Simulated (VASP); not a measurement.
Set up this calculation in VASP 6.6.1, as the native input.

```
Task                   : single point
Functional             : PBEsol
Potentials or basis    : VASP PAW PBE potentials, release 64 (B, N)
Cutoff                 : 600 eV
k mesh                 : 6 × 6 × 4
Occupations            : gaussian, width 0.01 eV
Spin                   : no spin polarisation
Dipole correction      : no
Further INCAR settings : ALGO = Normal; EDIFF = 1e-06; NBANDS = 11
```

The structure of BN lies in POSCAR:

```
BN
1.0
    2.5080409200      0.0000000000      0.0000000000
   -1.2467107600      2.1762310400      0.0000000000
   -0.6306650800     -1.0881155200      3.0225400000
B N
1 1
Direct
    0.9796430000      0.9834990000      0.0018060000
    0.6685060000      0.3323850000      0.9849990000
```

These files were run (other wordings do the same):

INCAR

```
ALGO = Normal ; EDIFF = 1E-6
ENCUT = 600 ; GGA = PS
GGA_COMPAT = False ; ISIF = 2
ISMEAR = 0 ; LASPH = True
LCHARG = False ; LREAL = False
LWAVE = False ; NBANDS = 11
NELM = 120 ; PREC = Accurate
SIGMA = 0.01
```

KPOINTS

```
k-points
0
Gamma
  6 6 4
```

Potentials or basis: VASP PAW PBE potentials, release 64 (B, N).

Launch:

```console
$ cat potpaw_PBE.64/B/POTCAR potpaw_PBE.64/N/POTCAR > POTCAR
$ mpirun -np 1 vasp_std > vasp.out
```

Results of the run:

| Item | Value |
| --- | --- |
| Pressure | 1.7 GPa |
| Largest force | 2.741 eV/Å |
| Band gap on the k mesh | 2.86 eV, indirect (least direct gap 4.44 eV) |

Caveat: the k points lie up to 0.52 Å⁻¹ apart; the PAW data sets were made with another functional, which shifts forces and pressure a little.

Wall time 6.2 s on 1 thread of Intel(R) Xeon(R) 6975P-C (Granite Rapids), on a shared host, peak memory 0.13 GiB.
